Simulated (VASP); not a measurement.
# Ga2PN (Cmmm) in VASP: single point with PBE

Aim: the single point of Ga2PN with PBE.

All numbers are computed with VASP 6.6.1; they aren't measurements. Logs are shortened: lines on timing, memory, paths and dates and some standing lists are left out, and cuts for length are marked.

## Step 1: The cell of the first run

It takes space group Cmmm (No. 65, orthorhombic). The conventional cell has a = 4.612 Å, b = 7.995 Å, c = 3.040 Å, α = 90.00°, β = 90.00°, γ = 90.00°. Within 2.8 Å of Ga (site symmetry m2m) lie 2 N at 2.12 Å and 2 Ga at 2.53 Å. Within 3.2 Å of P (site symmetry mmm) lie 2 N at 2.31 Å and 12 Ga at 2.94 to 3.13 Å and 2 P at 3.04 Å. N (site symmetry mmm) has 4 Ga at 2.12 Å and 2 P at 2.31 Å within 2.8 Å.

The cell was generated, and may not be a known phase.

## Step 2: Single point, PBE

Contents of INCAR:

```
SYSTEM = Ga2PN
ALGO     = Normal         ! electronic algorithm
EDIFF    = 1E-6           ! SCF threshold, eV
ENCUT    = 600            ! plane-wave cutoff, eV
GGA      = PE             ! functional
GGA_COMPAT= .False.      
ISIF     = 2              ! what is computed and relaxed
ISMEAR   = 0              ! smearing method
LASPH    = .True.         ! aspherical terms in the spheres
LCHARG   = .False.        ! write CHGCAR
LREAL    = .False.        ! projectors in reciprocal space
LWAVE    = .False.        ! write WAVECAR
NBANDS   = 26             ! bands
NELM     = 120            ! most SCF steps
PREC     = Accurate       ! precision mode
SIGMA    = 0.15           ! smearing width, eV
```

Contents of KPOINTS:

```
k-points
0
Gamma
  3 3 4
  0 0 0
```

Contents of POSCAR:

```
Ga2PN
1.0
    2.3058266079     -3.9977450531      0.0000000000
    2.3058266079      3.9977450531      0.0000000000
    0.0000000000      0.0000000000      3.0404463187
Ga P N
2 1 1
Direct
    0.6851188893      0.3148811107      0.5000000000
    0.3148811107      0.6851188893      0.5000000000
    0.0000000000      0.0000000000      0.0000000000
    0.5000000000      0.5000000000      0.0000000000
```

Potentials or basis: VASP PAW PBE potentials, release 64 (Ga_d, P, N).

On the command line:

```sh
cat potpaw_PBE.64/Ga_d/POTCAR potpaw_PBE.64/P/POTCAR potpaw_PBE.64/N/POTCAR > POTCAR
mpirun -np 1 vasp_std > vasp.out
```

OUTCAR:

```text
SYSTEM = Ga2PN
   EDIFF = 1E-6
   ENCUT = 600
   GGA = PE
   ISIF = 2
   ISMEAR = 0
   LASPH = .True.
   LREAL = .False.
   NELM = 120
   PREC = Accurate

 ion  position               nearest neighbor table
   1  0.685  0.315  0.500-   4 2.12   4 2.12   2 2.53   2 2.53
   2  0.315  0.685  0.500-   4 2.12   4 2.12   1 2.53   1 2.53
   3  0.000  0.000  0.000-   4 2.31   4 2.31
   4  0.500  0.500  0.000-   1 2.12   2 2.12   1 2.12   2 2.12   3 2.31   3 2.31

  LATTYP: Found a base centered orthorhombic cell.
 ALAT       =     4.6116532158
 B/A-ratio  =     1.7337578808
 C/A-ratio  =     0.6592963903

  Lattice vectors:

 A1 = (   2.3058266079,  -3.9977450531,   0.0000000000)
 A2 = (   2.3058266079,   3.9977450531,   0.0000000000)
 A3 = (   0.0000000000,   0.0000000000,   3.0404463187)

Analysis of symmetry for initial positions (statically):
=====================================================================
 Subroutine PRICEL returns:
 Original cell was already a primitive cell.

 Routine SETGRP: Setting up the symmetry group for a
 base centered orthorhombic supercell.

 Subroutine GETGRP returns: Found  8 space group operations
 (whereof  8 operations were pure point group operations)
 out of a pool of  8 trial point group operations.

The static configuration has the point symmetry D_2h.

Analysis of symmetry for dynamics (positions and initial velocities):
=====================================================================
 Subroutine PRICEL returns:
 Original cell was already a primitive cell.

 Routine SETGRP: Setting up the symmetry group for a
 base centered orthorhombic supercell.

 Subroutine GETGRP returns: Found  8 space group operations
 (whereof  8 operations were pure point group operations)
 out of a pool of  8 trial point group operations.

The dynamic configuration has the point symmetry D_2h.

 Subroutine INISYM returns: Found  8 space group operations
 (whereof  8 operations are pure point group operations),
 and found     1 'primitive' translations

----------------------------------------------------------------------------------------

                                     Primitive cell

  volume of cell :      56.0543

  direct lattice vectors                    reciprocal lattice vectors
     2.305826608 -3.997745053  0.000000000     0.216841977 -0.125070507  0.000000000
     2.305826608  3.997745053  0.000000000     0.216841977  0.125070507  0.000000000
     0.000000000  0.000000000  3.040446319     0.000000000  0.000000000  0.328899081

  length of vectors
     4.615062497  4.615062497  3.040446319     0.250325937  0.250325937  0.328899081

  position of ions in fractional coordinates (direct lattice)
     0.685118889  0.314881111  0.500000000
     0.314881111  0.685118889  0.500000000
     0.000000000  0.000000000  0.000000000
     0.500000000  0.500000000  0.000000000

  ion indices of the primitive-cell ions
   primitive index   ion index
                 1           1
                 2           2
                 3           3
                 4           4

----------------------------------------------------------------------------------------

 KPOINTS: k-points

Automatic generation of k-mesh.
 Grid dimensions read from file:
 generate k-points for:    3    3    4

 Generating k-lattice:

  Cartesian coordinates                     Fractional coordinates (reciprocal lattice)
     0.072280659 -0.041690169  0.000000000     0.333333333  0.000000000  0.000000000
     0.072280659  0.041690169  0.000000000     0.000000000  0.333333333  0.000000000
     0.000000000  0.000000000  0.082224770     0.000000000  0.000000000  0.250000000

  Length of vectors
     0.083441979  0.083441979  0.082224770

  Shift w.r.t. Gamma in fractional coordinates (k-lattice)
     0.000000000  0.000000000  0.000000000

 Subroutine IBZKPT returns following result:
 ===========================================

 Found     12 irreducible k-points:

 Following reciprocal coordinates:
            Coordinates               Weight
  0.000000  0.000000  0.000000      1.000000
  0.333333  0.000000  0.000000      4.000000
  0.333333  0.333333  0.000000      2.000000
 -0.333333  0.333333  0.000000      2.000000
  0.000000  0.000000  0.250000      2.000000
  0.333333  0.000000  0.250000      8.000000
  0.333333  0.333333  0.250000      4.000000
 -0.333333  0.333333  0.250000      4.000000
  0.000000  0.000000  0.500000      1.000000
  0.333333  0.000000  0.500000      4.000000
  0.333333  0.333333  0.500000      2.000000
 -0.333333  0.333333  0.500000      2.000000
   k-points           NKPTS =     12   k-points in BZ     NKDIM =     12   number of bands    NBANDS=     26
   number of dos      NEDOS =    301   number of ions     NIONS =      4
   total plane-waves  NPLWV =  38400
   dimension x,y,z NGX =    40 NGY =   40 NGZ =   24
   dimension x,y,z NGXF=    80 NGYF=   80 NGZF=   48
   ions per type =               2   1   1
   NGX,Y,Z   is equivalent  to a cutoff of  14.41, 14.41, 13.12 a.u.
   NGXF,Y,Z  is equivalent  to a cutoff of  28.82, 28.82, 26.25 a.u.
 SYSTEM =  Ga2PN
   PREC   = accura    normal or accurate (medium, high low for compatibility)
   ISTART =      0    job   : 0-new  1-cont  2-samecut
   ICHARG =      2    charge: 1-file 2-atom 10-const
   ISPIN  =      1    spin polarized calculation?
   LNONCOLLINEAR =      F non collinear calculations
   LSORBIT =      F    spin-orbit coupling
   LASPH  =      T    aspherical Exc in radial PAW
   ENCUT  =  600.0 eV  44.10 Ry    6.64 a.u.   9.22  9.22  6.07*2*pi/ulx,y,z
   NELM   =    120;   NELMIN=  2; NELMDL= -5     # of ELM steps
   EDIFF  = 0.1E-05   stopping-criterion for ELM
   LREAL  =      F    real-space projection
   EDIFFG = 0.1E-04   stopping-criterion for IOM
   NSW    =      0    number of steps for IOM
   IBRION =     -1    ionic relax: 0-MD 1-quasi-New 2-CG
   NFREE  =      0    steps in history (QN), initial steepest desc. (CG)
   ISIF   =      2    stress and relaxation
   ISYM   =      2    0-nonsym 1-usesym 2-fastsym
   POTIM  = 0.5000    time-step for ionic-motion
   TEBEG  =    0.0;   TEEND  =   0.0 temperature during run
   PSTRESS=    0.0 pullay stress
   NELECT =      36.0000    total number of electrons
   NUPDOWN=      -1.0000    fix difference up-down
   EMIN   =  10.00;   EMAX   =-10.00  energy-range for DOS
   EFERMI =   0.00;   METHOD = LEGACY
   ISMEAR =     0;   SIGMA  =   0.15  broadening in eV -4-tet -1-fermi 0-gaus
   EFERMI_NEDOS =   21; number of points for ismear=-14 and -15
   IALGO  =     38    algorithm
   IMIX   =      4    mixing-type and parameters
     AMIX     =   0.40;   BMIX     =  1.00
     AMIX_MAG =   1.60;   BMIX_MAG =  1.00
  volume/ion in A,a.u.               =      14.01        94.57
  Fermi-wavevector in a.u.,A,eV,Ry     =   1.412449  2.669141 27.143771  1.995011
  Thomas-Fermi vector in A             =   2.534196
   LORBIT       =      0    0 simple, 1 ext, 2 COOP (PROOUT), +10 PAW based schemes
   GGA     = PE    functional components
   LHFCALC =     F    Hartree Fock is set to
   AEXX    =    0.0000 exact exchange contribution
   IVDW    =     0    specifies the selected vdW correction
   LEPSILON=     F    determine dielectric tensor
   LRPA    =     F    only Hartree local field effects (RPA)
 non-spin polarized calculation
 Gauss-broadening in eV      SIGMA  =   0.15
  energy-cutoff  :      600.00
  volume of cell :       56.05
 maximum number of plane-waves:      1884
 NGX is ok and might be reduce to    40
   NGX = 19   NGY = 19   NGZ = 13

 number of electron      36.0000012 magnetization

 Free energy of the ion-electron system (eV)
  ---------------------------------------------------
  ext. energy  EPLUGINS =         0.00000000
  ---------------------------------------------------
  free energy    TOTEN  =       -17.75717349 eV

  energy without entropy =      -17.73832444  energy(sigma->0) =      -17.74774896

 E-fermi :   6.9048     XC(G=0): -11.5486

 val. band max:        6.7255501721   @ k =   0.3333   0.3333   0.2500
 cond. band min:       6.9130361641   @ k =  -0.3333   0.3333   0.0000
 fundamental gap:      0.1874859920
 Fermi energy:         6.9047674697

 k-point     1 :       0.0000    0.0000    0.0000
  band No.  band energies     occupation
      1      -9.6334      2.00000
      2      -7.9898      2.00000
      3      -7.8427      2.00000
      4      -7.8370      2.00000
      5      -7.8331      2.00000
      6      -7.8234      2.00000
[... 18 lines left out ...]
     25      16.7086      0.00000
     26      17.0983      0.00000

 k-point     2 :       0.3333    0.0000    0.0000
  band No.  band energies     occupation
      1      -9.3509      2.00000
      2      -8.0460      2.00000
      3      -7.9431      2.00000
      4      -7.8891      2.00000
      5      -7.8503      2.00000
      6      -7.8398      2.00000
[... 18 lines left out ...]
     25      15.5228      0.00000
     26      16.4164      0.00000

 k-point     3 :       0.3333    0.3333    0.0000
  band No.  band energies     occupation
      1      -9.2289      2.00000
      2      -8.0655      2.00000
      3      -8.0252      2.00000
      4      -7.8646      2.00000
      5      -7.8632      2.00000
      6      -7.8180      2.00000
[... 18 lines left out ...]
     25      15.2706      0.00000
     26      17.4874      0.00000

 k-point     4 :      -0.3333    0.3333    0.0000
  band No.  band energies     occupation
      1      -9.4042      2.00000
      2      -8.0464      2.00000
      3      -7.8898      2.00000
      4      -7.8791      2.00000
      5      -7.8423      2.00000
      6      -7.8295      2.00000
[... 18 lines left out ...]
     25      14.9242      0.00000
     26      16.9241      0.00000
[... 148 lines left out ...]
      1      -9.0294      2.00000
      2      -8.0315      2.00000
      3      -7.9765      2.00000
      4      -7.9534      2.00000
      5      -7.8304      2.00000
      6      -7.7710      2.00000
[... 18 lines left out ...]
     25      14.7929      0.00000
     26      16.3816      0.00000

 k-point    11 :       0.3333    0.3333    0.5000
  band No.  band energies     occupation
      1      -9.0762      2.00000
      2      -8.0273      2.00000
      3      -7.9942      2.00000
      4      -7.9336      2.00000
      5      -7.8873      2.00000
      6      -7.7771      2.00000
[... 18 lines left out ...]
     25      14.7995      0.00000
     26      18.3253      0.00000

 k-point    12 :      -0.3333    0.3333    0.5000
  band No.  band energies     occupation
      1      -9.1435      2.00000
      2      -7.9779      2.00000
      3      -7.9584      2.00000
      4      -7.8679      2.00000
      5      -7.8665      2.00000
      6      -7.8613      2.00000
[... 18 lines left out ...]
     25      14.0913      0.00000
     26      14.1583      0.00000

------------------------ aborting loop because EDIFF is reached ----------------------------------------

  FORCE on cell =-STRESS in cart. coord.  units (eV):
  Direction    XX          YY          ZZ          XY          YZ          ZX
  --------------------------------------------------------------------------------------
  -------------------------------------------------------------------------------------
  Total       -0.0357261      0.0029843      0.0479293      0.0000000      0.0000000      0.0000000
  in kB       -1.0211457      0.0852987      1.3699431      0.0000000      0.0000000      0.0000000
  external PRESSURE =       0.1446987 kB  Pullay stress =       0.0000000 kB

 VOLUME and BASIS-vectors are now :
 -----------------------------------------------------------------------------
  energy-cutoff  :      600.00
  volume of cell :       56.05
      direct lattice vectors                 reciprocal lattice vectors
     2.305826608 -3.997745053  0.000000000     0.216841977 -0.125070507  0.000000000
     2.305826608  3.997745053  0.000000000     0.216841977  0.125070507  0.000000000
     0.000000000  0.000000000  3.040446319     0.000000000  0.000000000  0.328899081

 POSITION                                       TOTAL-FORCE (eV/Angst)
 -----------------------------------------------------------------------------------
      2.30583     -1.48012      1.52022        -0.000000     -0.033055     -0.000000
      2.30583      1.48012      1.52022        -0.000000      0.033055      0.000000
      0.00000      0.00000      0.00000        -0.000000      0.000000      0.000000
      2.30583      0.00000      0.00000         0.000000      0.000000      0.000000
 -----------------------------------------------------------------------------------
    total drift:                               -0.000000      0.000000      0.000000

  FREE ENERGIE OF THE ION-ELECTRON SYSTEM (eV)
  ---------------------------------------------------
  free  energy   TOTEN  =       -17.7571734886 eV

  energy  without entropy=      -17.7383244362  energy(sigma->0) =      -17.74774896
```

Run time: 41 s. Hardware: 1 thread of Intel Xeon 8481C, shared host; peak memory 0.19 GiB.

Results:

```
Free energy            : -17.7572 eV
Pressure               : 0.0 GPa
Largest force          : 0.033 eV/Å
Band gap on the k mesh : zero (bands 18 and 19 overlap by 3.58 eV)
```

Forces on the atoms (eV/Å):
```
Ga   0.000 -0.033  0.000
Ga   0.000  0.033  0.000
P    0.000  0.000  0.000
N    0.000  0.000  0.000
```

Stress tensor (GPa, compression positive):
```
-0.10  0.00  0.00
 0.00  0.01  0.00
 0.00  0.00  0.14
```

Caveat: the k points lie up to 0.52 Å⁻¹ apart, too coarse for converged energies and pressures of a metal.

The gap in the log of VASP goes by the Fermi energy; the results here count the filled bands.